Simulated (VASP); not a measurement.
Wanted: the native input for a VASP 6.6.1 run.

| Quantity | Value |
| --- | --- |
| Task | relaxation of cell and atoms |
| Functional | PBEsol |
| Potentials or basis | VASP PAW PBE potentials, release 64 (Be) |
| Cutoff | 600 eV |
| k mesh | 30 × 30 × 30 |
| Occupations | gaussian, width 0.1 eV |
| Spin | no spin polarisation |
| Dipole correction | no |
| Further INCAR settings | ALGO = Fast; EDIFF = 1e-06; IBRION = 2; EDIFFG = -0.01; NSW = 100; ISIF = 3 |

The structure of Be lies in POSCAR:

```
Be
1.0
    0.0000000000      1.5730619417      1.5730619417
    1.5730619417      0.0000000000      1.5730619417
    1.5730619417      1.5730619417      0.0000000000
Be
1
Direct
    0.5000000000      0.5000000000      0.5000000000
```

This isn't the form of Be at room conditions, which is hcp.

The input as run:

INCAR

```
PREC = Accurate
ENCUT = 600
EDIFF = 1E-6
ISMEAR = 0
SIGMA = 0.1
LREAL = False
LASPH = True
NELM = 80
ALGO = Fast
ISIF = 3
LWAVE = False
LCHARG = False
GGA = PS
IBRION = 2
NSW = 100
EDIFFG = -0.01
```

KPOINTS

```
Automatic mesh
0
Gamma
  30 30 30
```

Potentials or basis: VASP PAW PBE potentials, release 64 (Be).

The run is started by

```bash
$ cat potpaw_PBE.64/Be/POTCAR > POTCAR
$ mpirun -np 1 vasp_std > vasp.out
```

Results of the run:

* Relaxed volume: 7.81 Å³/atom
* Relaxed cell: a = 2.227 Å, b = 2.227 Å, c = 2.227 Å, α = 60.00°, β = 60.00°, γ = 60.00°
* Space group after relaxing (to 0.1 Å): Fm-3m (No. 225)
* Energy gained by relaxing: 0.0 meV/atom
* Ionic steps: 2
* Pressure after relaxing: 0.1 GPa
* Band gap on the k mesh: zero (bands 1 and 2 overlap by 0.70 eV)

Caveat: the PAW data sets were made with another functional, which shifts forces and pressure a little.

Wall time 12 s on 1 thread of Intel(R) Xeon(R) 6975P-C (Granite Rapids), on a shared host, peak memory 0.15 GiB.
